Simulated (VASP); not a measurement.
AlP: single point with r2SCAN

AlP:

```xyz
2
Lattice="0.0000 2.7255 2.7255 2.7255 0.0000 2.7255 2.7255 2.7255 0.0000" Properties=species:S:1:pos:R:3 pbc="T T T"
P     4.0882    4.0882    4.0882
Al    0.0000    0.0000    0.0000
```

| Property | Result |
| --- | --- |
| Program | VASP 6.6.1 |
| Task | single point |
| Functional | r2SCAN |
| Potentials or basis | VASP PAW PBE potentials, release 64 (P, Al) |
| Cutoff | 550 eV |
| k mesh | 8 × 8 × 8 |
| Occupations | fermi-dirac, width 0.05 eV |
| Spin | no spin polarisation |

```
Pressure               : 1.1 GPa
Band gap on the k mesh : 1.90 eV (least direct gap 4.05 eV)
```

Levels at points of the mesh, in eV from the valence-band top:
```csv
k point,band 2,band 3,band 4,band 5,band 6,band 7
"(0.00, 0.00, 0.00)",0.00,0.00,0.00,4.05,4.98,4.98
"(0.50, 0.00, 0.00)",-5.69,-0.79,-0.79,3.35,5.22,5.22
"(0.50, 0.50, 0.00)",-5.45,-2.19,-2.19,1.90,2.85,12.04
```

It took 2.2 min on 1 thread of Intel Xeon 8259CL, with other jobs on the host, peak memory 0.17 GiB.

Caveat: the PAW data sets were made with another functional, which shifts forces and pressure a little. r2SCAN opens gaps a little over a GGA but as a rule still falls short of measured ones.
